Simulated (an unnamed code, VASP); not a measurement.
## Si2B in VASP and in the unnamed code

```
CELL_PARAMETERS angstrom
3.03717 -3.48633 0.00000
3.03717 3.48633 0.00000
0.00000 0.00000 2.97998
ATOMIC_POSITIONS crystal
Si 0.00000 0.50000 0.00000
Si 0.50000 0.00000 0.00000
B 0.50000 0.50000 0.00000
```

Alike in both runs: task relaxation of cell and atoms; functional PBE; k mesh 4 × 4 × 6; occupations gaussian, width 0.1 eV; no spin polarisation.

|  | VASP | unnamed code |
| --- | --- | --- |
| version | VASP 6.6.1 | unnamed code |
| potentials or method | VASP PAW PBE potentials, release 64 (Si, B), cutoff 600 eV | scalar-relativistic, plane waves, PAW |
| valence electrons in the cell | 11 | 11 |

VASP gave:

| Item | Value |
| --- | --- |
| gap on the k mesh at the Fermi level, each at its own relaxed structure (eV) | none |
| relaxed volume (Å³/atom) | 13.74 |
| relaxed length of the cell vector where the two differ most in proportion (Å) | 2.412 |

Task: Which values does the unnamed code return?

Result: gap on the k mesh at the Fermi level, each at its own relaxed structure (eV): none; relaxed volume (Å³/atom): 13.70; relaxed length of the cell vector where the two differ most in proportion (Å): 2.402.

A gap of «none» marks a metal or a gap that the smearing closes.

Noted on VASP's run: the volume moved by over 15 %.

Run times:

|  | VASP | unnamed code |
| --- | --- | --- |
| wall time | not given | 22 s |
| run on | 1 core | 1 thread |
| processor | Intel Xeon Platinum 8375C (Ice Lake) | Intel Xeon at 2.7 GHz |
| launch command | `mpirun -np 1 vasp_std > vasp.out` | `dft run input.yaml --threads 1 --pin off --max-ram 2560MiB --backend cpu --events-out ev --progress --plain --runs-dir out` |

Each run was timed once on a shared host, so it is rough. The unnamed code's time covers its whole relaxation, of 10 steps. The unnamed code was a development build.
